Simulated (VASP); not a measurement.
Crystal: Ga2AsP.

```
Ga As P
1.0
     3.73262    0.00000    0.00000
    -1.86631    3.23254    0.00000
     0.00000    0.00000   14.22940
Ga As P
4 2 2
Cartesian
  0.0000 2.1550 1.1718
  0.0000 2.1550 5.9429
  1.8663 1.0775 8.2865
  1.8663 1.0775 13.0576
  0.0000 2.1550 10.6721
  1.8663 1.0775 3.5574
  0.0000 0.0000 0.0000
  0.0000 0.0000 7.1147
```

```yaml
Program: VASP 6.6.1
Task: relaxation of cell and atoms
Functional: PBEsol
Potentials_or_basis: VASP PAW PBE potentials, release 64 (Ga_d, As, P)
Cutoff: 500 eV
k_mesh: 6 × 6 × 2
Occupations: fermi-dirac, width 0.03 eV
Spin: no spin polarisation
```

At the start: pressure -4.4 GPa; volume 21.46 Å³/atom.

**Question.** How do energy, volume and symmetry change on relaxing?

**Answer.** Over 15 steps the energy falls by 321.5 meV/atom and the volume is 17.63 Å³/atom (-17.9 %); space group P6_3/mmc (No. 194, to 0.1 Å) before and after.

Step by step:
```csv
step,energy change (eV),largest force (eV/Å),pressure (GPa),volume (Å³)
1,0.0000,1.9275,-4.37,171.69
2,-0.9744,1.8306,-1.76,157.55
3,-1.5422,1.3211,12.36,128.75
4,-1.6703,1.5232,6.48,136.95
5,-2.2500,0.7340,2.90,138.35
6,-2.5183,0.0895,0.43,140.07
7,-2.5190,0.1407,0.37,140.16
8,-2.5465,0.1070,0.05,140.74
9,-2.5672,0.0360,-0.58,142.05
10,-2.5699,0.0573,-0.41,141.69
11,-2.5699,0.0555,-0.43,141.72
12,-2.5711,0.0277,0.17,140.81
13,-2.5712,0.0330,0.07,140.98
14,-2.5715,0.0193,0.02,141.00
15,-2.5717,0.0073,0.01,141.03
```

Final structure:
```
CELL_PARAMETERS angstrom
3.60459 0.00000 0.00000
-1.80230 3.12167 0.00000
0.00000 0.00000 12.53307
ATOMIC_POSITIONS crystal
Ga 0.33333 0.66667 0.11441
Ga 0.33333 0.66667 0.38559
Ga 0.66667 0.33333 0.61441
Ga 0.66667 0.33333 0.88559
As 0.33333 0.66667 0.75000
As 0.66667 0.33333 0.25000
P 0.00000 0.00000 0.00000
P 0.00000 0.00000 0.50000
```

Caveat: the volume moved by over 15 % at a fixed basis, so the end points are rough; the PAW data sets were made with another functional, which shifts forces and pressure a little.

The PBEsol cell relaxation behind this (8 atoms in its input) took 34 min (wall time) on one MPI rank of virtual AMD Turin. The command was `mpirun -np 1 vasp_std > vasp.out`. The host was shared, so the time is rough.
